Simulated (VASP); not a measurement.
A run of VASP 6.6.1:

Contents of POSCAR:

```
CaHF
1.0
    3.4429620000      0.0000000000      0.0000000000
    0.0000000000      3.4429620000      0.0000000000
    0.0000000000      0.0000000000      6.1237080000
F H Ca
2 2 2
Direct
    0.2500000000      0.2500000000      0.6495000000
    0.7500000000      0.7500000000      0.3505000000
    0.7500000000      0.2500000000      0.0000000000
    0.2500000000      0.7500000000      0.0000000000
    0.2500000000      0.2500000000      0.1949000000
    0.7500000000      0.7500000000      0.8051000000
```

INCAR.step1

```
SYSTEM = CaHF
PREC = Accurate
ENCUT = 660
ISMEAR = 1
SIGMA = 0.1398
LREAL = .False.
LASPH = .True.
NELM = 120
GGA = PE
ALGO = Normal
EDIFF = 1E-5
LWAVE = .True.
LCHARG = .False.
GGA_COMPAT = .False.
IBRION = 2
ISIF = 3
EDIFFG = -0.005
NELMIN = 4
NSW = 100
```

INCAR.step2

```
SYSTEM = CaHF
PREC = Accurate
ENCUT = 660
EDIFF = 1E-7
ISMEAR = 1
SIGMA = 0.1398
LREAL = .False.
LASPH = .True.
NELM = 120
ALGO = Normal
ISIF = 3
LWAVE = .False.
LCHARG = .False.
METAGGA = R2SCAN
LMIXTAU = .True.
IBRION = 2
NSW = 100
EDIFFG = -0.03
ISTART = 1
GGA_COMPAT = .False.
NELMIN = 4
```

The input KPOINTS:

```
Automatic mesh
0
Gamma
  7 7 4
  0 0 0
```

Potentials or basis: VASP PAW PBE potentials, release 64 (F, H, Ca_sv).

Command:

```sh
$ cat potpaw_PBE.64/F/POTCAR potpaw_PBE.64/H/POTCAR potpaw_PBE.64/Ca_sv/POTCAR > POTCAR
$ cp INCAR.step1 INCAR
$ mpirun -np 1 vasp_std > vasp.out
$ cp INCAR.step2 INCAR
$ mpirun -np 1 vasp_std > vasp.out
```

Hardware: 1 thread of Intel(R) Xeon(R) 6975P-C (Granite Rapids) (shared host).

Problem. Estimate the wall time of this run.

Solution. Wall time 22 min on 1 thread of Intel(R) Xeon(R) 6975P-C (Granite Rapids) (shared host), peak memory 0.29 GiB. Counts: k points 30, ion steps 9.
